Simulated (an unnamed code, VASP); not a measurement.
One calculation of Ni, two programs

The input INCAR:

```
SYSTEM = Ni
ALGO = Normal
EDIFF = 1E-6
ENCUT = 600
GGA = CA
GGA_COMPAT = .FALSE.
ISIF = 2
ISMEAR = -1
LASPH = .TRUE.
LCHARG = .FALSE.
LREAL = .FALSE.
LWAVE = .FALSE.
NBANDS = 11
NELM = 120
PREC = Accurate
SIGMA = 0.1
```

File KPOINTS:

```
k-points
0
G
  10 10 10
  0 0 0
```

Contents of POSCAR:

```
Ni
1.0
    0.0000000000      1.7104399105      1.7104399105
    1.7104399105      0.0000000000      1.7104399105
    1.7104399105      1.7104399105      0.0000000000
Ni
1
Direct
    0.0000000000      0.0000000000      0.0000000000
```

Input for the unnamed code:

```yaml
crystal:
  lattice:
    - [0.0, 1.7104399105, 1.7104399105]
    - [1.7104399105, 0.0, 1.7104399105]
    - [1.7104399105, 1.7104399105, 0.0]
  atoms:
    - { symbol: Ni, position: [0.0, 0.0, 0.0] }
hamiltonian:
  xc: lda
  pseudopotentials:
    kind: paw
    paw:
      Ni: "pseudopotentials/Ni.paw"
basis:
  ecutwfc: 420
  fft_grid_basis: typed
kpoints:
  mp_grid: { grid: [10, 10, 10], shift: [0, 0, 0] }
magnetization:
  spin_polarized: false
scf:
  occupations: { method: fermi_dirac, width: 0.1 }
  lower_state_search: "off"
output:
  stress: true
  write_density: true
  write_potential: true
  elf: true
  volumetric_format: npy
```

Alike in both runs: task single point; functional LDA; k mesh 10 × 10 × 10; occupations fermi-dirac, width 0.1 eV; no spin polarisation.

```csv
,VASP,unnamed code
version,VASP 6.6.1,unnamed code
potentials or method,"VASP PAW LDA potentials, release 64 (Ni), cutoff 600 eV","plane waves (420 eV) with PAW, scalar-relativistic"
valence electrons in the cell,10,18
```

VASP gave:

- pressure (GPa): -0.1

Question: Which values does the unnamed code return?

Answer: Pressure (GPa): 0.0.

LDA's correlation is that of Perdew and Zunger in VASP and of Perdew and Wang (1992) in the unnamed code. VASP's potentials hold 10 valence electrons a cell and the unnamed code's 18, so a difference there can come from the potentials and not from the codes.

Cost of the runs:

- unnamed code: 0.64 s of wall time on 2 threads of an Arm Neoverse V1, started by `dft run input.yaml --threads 2 --pin off --max-ram 5120MiB --backend cpu --events-out ev --progress --plain --runs-dir out`.

Each time is that of a single run on a shared host, so it is rough. A run may also have computed things that aren't shown. The unnamed code was a development build. These times show the scale of the cost.
